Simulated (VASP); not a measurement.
Input of a VASP 6.6.1 run:

INCAR

```
SYSTEM = ZnS
  PREC = Accurate
  ENCUT = 500
  EDIFF = 1E-6
  ISMEAR = 0
  SIGMA = 0.02
  LREAL = .False.
  LASPH = .True.
  NELM = 120
  ALGO = Normal
  ISIF = 2
  LWAVE = .False.
  LCHARG = .False.
  GGA = PE
  NBANDS = 16
  GGA_COMPAT = .False.
```

KPOINTS

```
regular mesh
0
Gamma
  10 10 10
  0 0 0
```

The input POSCAR:

```
ZnS
1.0
    0.0000000000      2.7217879666      2.7217879666
    2.7217879666      0.0000000000      2.7217879666
    2.7217879666      2.7217879666      0.0000000000
Zn S
1 1
Direct
    0.0000000000      0.0000000000      0.0000000000
    0.7500000000      0.7500000000      0.7500000000
```

Potentials or basis: VASP PAW PBE potentials, release 64 (Zn, S).

Command:

```bash
$ cat potpaw_PBE.64/Zn/POTCAR potpaw_PBE.64/S/POTCAR > POTCAR
$ mpirun -np 1 vasp_std > vasp.out
```

Q: What does it give for the pressure?

A: 0.1 GPa.

Q: Predict the band gap on the k mesh.

A: 2.02 eV.

The PBE single point behind this (2 atoms in its input) took 20 s of wall time on one MPI rank of Intel Xeon 8481C. The host was shared with other jobs.
